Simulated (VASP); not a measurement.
A run of VASP 6.6.1 is set up as follows.

Contents of INCAR:

```
ALGO = Normal
EDIFF = 1E-8
ENCUT = 600
IBRION = 6
ISIF = 3
ISMEAR = -1
LASPH = T
LCHARG = F
LREAL = F
LWAVE = F
NBANDS = 16
NELM = 60
NFREE = 2
NSW = 1
POTIM = 0.015
PREC = Accurate
SIGMA = 0.05
```

KPOINTS

```
k-points
0
Gamma
  6 6 6
```

POSCAR

```
CuI
1.0
    0.0000000000      3.0315000000      3.0315000000
    3.0315000000      0.0000000000      3.0315000000
    3.0315000000      3.0315000000      0.0000000000
I Cu
1 1
Direct
    0.0000000000      0.0000000000      0.0000000000
    0.7500000000      0.7500000000      0.7500000000
```

Potentials or basis: VASP PAW LDA potentials, release 64 (I, Cu).

The run is started by

```sh
$ cat potpaw_LDA.64/I/POTCAR potpaw_LDA.64/Cu/POTCAR > POTCAR
$ mpirun -np 1 vasp_std > vasp.out
```

(1) What does it give for the elastic constants C11, C12, C44?

(2) Estimate the Voigt bulk modulus.

(3) Estimate the highest phonon frequency at Γ, LO-TO splitting left out.

Answers

(1) 48, 25, 25 GPa.

(2) 33 GPa.

(3) 116 cm⁻¹.

On the elastic constants: the cell is under a tension of 4.3 GPa (a pressure of −4.3 GPa), the mean of the first three numbers on OUTCAR's first "in kB" line. By the convention of its IBRION = 6 tables, VASP leaves the pressure out of the nine constants of the upper-left block (C11, C12, …, C33). The slopes of stress against strain, which give the moduli and decide stability, include it. So 4.3 GPa was taken from those nine, and the others, such as C44, are unchanged. That makes C11 48 GPa in place of 52, and the Voigt bulk modulus 33 GPa in place of 37.

Caveat: the cell is under stress, which shifts elastic constants.

The LDA elastic-constant run behind this (2 atoms in its input) needed 8.5 min of wall time on one MPI rank of Intel Xeon Platinum 8488C (Sapphire Rapids). The host was shared with other jobs.
